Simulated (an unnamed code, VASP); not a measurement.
# One calculation of SnO2, two programs

INCAR

```
PREC = Accurate
ENCUT = 520
EDIFF = 1E-6
ISMEAR = 0
SIGMA = 0.05
LREAL = F
LASPH = T
NELM = 80
ALGO = Normal
ISIF = 2
LWAVE = F
LCHARG = T
LELF = T
LVHAR = T
NBANDS = 64
```

File KPOINTS:

```
regular mesh
0
Gamma
  6 6 6
```

POSCAR

```
SnO2
1.0
    3.1662368403      1.8280276921      3.6859218470
   -3.1662368403      1.8280276921      3.6859218470
    0.0000000000     -3.6560553841      3.6859218470
Sn O
4 8
Direct
    0.8645353782      0.8645353782      0.8645353782
    0.3648691645      0.3648691645      0.8648751974
    0.3648691645      0.8648751974      0.3648691645
    0.8648751974      0.3648691645      0.3648691645
    0.1199116729      0.6196051221      0.6196051221
    0.6196051221      0.1199116729      0.6196051221
    0.6196051221      0.6196051221      0.1199116729
    0.6099370359      0.6099370359      0.6099370359
    0.1198492242      0.1198492242      0.1198492242
    0.1096932183      0.1096932183      0.6100024814
    0.1096932183      0.6100024814      0.1096932183
    0.6100024814      0.1096932183      0.1096932183
```

Input for the unnamed code:

```yaml
crystal:
  lattice:
    - [3.1662368403, 1.8280276921, 3.685921847]
    - [-3.1662368403, 1.8280276921, 3.685921847]
    - [0.0, -3.6560553841, 3.685921847]
  atoms:
    - { symbol: Sn, position: [0.8645353782, 0.8645353782, 0.8645353782] }
    - { symbol: Sn, position: [0.3648691645, 0.3648691645, 0.8648751974] }
    - { symbol: Sn, position: [0.3648691645, 0.8648751974, 0.3648691645] }
    - { symbol: Sn, position: [0.8648751974, 0.3648691645, 0.3648691645] }
    - { symbol: O, position: [0.1199116729, 0.6196051221, 0.6196051221] }
    - { symbol: O, position: [0.6196051221, 0.1199116729, 0.6196051221] }
    - { symbol: O, position: [0.6196051221, 0.6196051221, 0.1199116729] }
    - { symbol: O, position: [0.6099370359, 0.6099370359, 0.6099370359] }
    - { symbol: O, position: [0.1198492242, 0.1198492242, 0.1198492242] }
    - { symbol: O, position: [0.1096932183, 0.1096932183, 0.6100024814] }
    - { symbol: O, position: [0.1096932183, 0.6100024814, 0.1096932183] }
    - { symbol: O, position: [0.6100024814, 0.1096932183, 0.1096932183] }
basis:
  ecutwfc: 520.0
kpoints:
  mp_grid: { grid: [6, 6, 6] }
hamiltonian:
  xc: lda
  pseudopotentials: { kind: paw, paw: { folder: soft_1 } }
scf:
  occupations: { method: gaussian, width: 0.05 }
output:
  forces: true
  stress: true
  eigenvalues: true
```

Alike in both runs: task single point; functional LDA; k mesh 6 × 6 × 6; occupations gaussian, width 0.05 eV; no spin polarisation.

|  | VASP | unnamed code |
| --- | --- | --- |
| version | VASP 6.6.1 | unnamed code |
| potentials or method | VASP PAW LDA potentials, release 64 (Sn_d, O) | scalar-relativistic, plane waves, PAW |
| plane-wave cutoff (eV) | 520 | 520 |
| valence electrons in the cell | 104 | 104 |

VASP gave:

- gap on the k mesh at the Fermi level (eV): 2.16
- least direct gap on the mesh (eV): 2.16
- pressure (GPa): 25.9
- traceless stress, the component that is largest in VASP (GPa): -6.38
- rms of the force components (eV/Å): 0.740

Question: Estimate the unnamed code's values.

Answer: gap on the k mesh at the Fermi level (eV): 2.14; least direct gap on the mesh (eV): 2.14; pressure (GPa): 23.9; traceless stress, the component that is largest in VASP (GPa): -5.14; rms of the force components (eV/Å): 0.687.

The unnamed code warns that its potentials were made for another functional, while VASP's fit it. LDA's correlation is that of Perdew and Zunger in VASP and of Perdew and Wang (1992) in the unnamed code. Atom by atom the forces differ by 0.053 eV/Å (rms over components).

Run times:

- unnamed code: 37 s of wall time on 2 threads of an Arm Neoverse N1, started by `dft run input.yaml --threads 2 --pin off --max-ram 4096MiB --backend cpu --events-out ev --progress --plain --runs-dir out`.

Each run was timed once on a shared host, so it is rough. A run may also have computed things that aren't shown. The unnamed code was a development build.
